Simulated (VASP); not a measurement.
C, 8 atoms in the cell. It takes space group I4/mmm (No. 139, tetragonal). The conventional cell has a = 4.965 Å, b = 4.965 Å, c = 4.676 Å, α = 90.00°, β = 90.00°, γ = 90.00°. C (site symmetry m) has 4 C at 1.47 to 1.62 Å within 2.0 Å.  This cell differs from its parent crystal: strain +0.030 along x and y, -0.030 along z.

```yaml
Program: VASP 6.6.1
Task: single point
Functional: LDA
Potentials_or_basis: VASP PAW LDA potentials, release 64 (C_h)
Cutoff: 1300 eV
k_mesh: 8 × 8 × 8
Occupations: gaussian, width 0.05 eV
Spin: no spin polarisation
Dipole_correction: no
Further_INCAR_settings: ALGO = Normal; EDIFF = 1e-06; NBANDS = 26
```

Potentials or basis: VASP PAW LDA potentials, release 64 (C_h).

Command:

```sh
$ cat potpaw_LDA.64/C_h/POTCAR > POTCAR
$ mpirun -np 1 vasp_std > vasp.out
```

Hardware: 1 thread of Intel(R) Xeon(R) Platinum 8559C (Emerald Rapids) (shared host).

Problem. Estimate the wall time of this run.

Solution. Wall time 3.9 min on 1 thread of Intel(R) Xeon(R) Platinum 8559C (Emerald Rapids), with other jobs on the host, peak memory 0.4 GiB. Counts: scf iterations 13, k points 59.
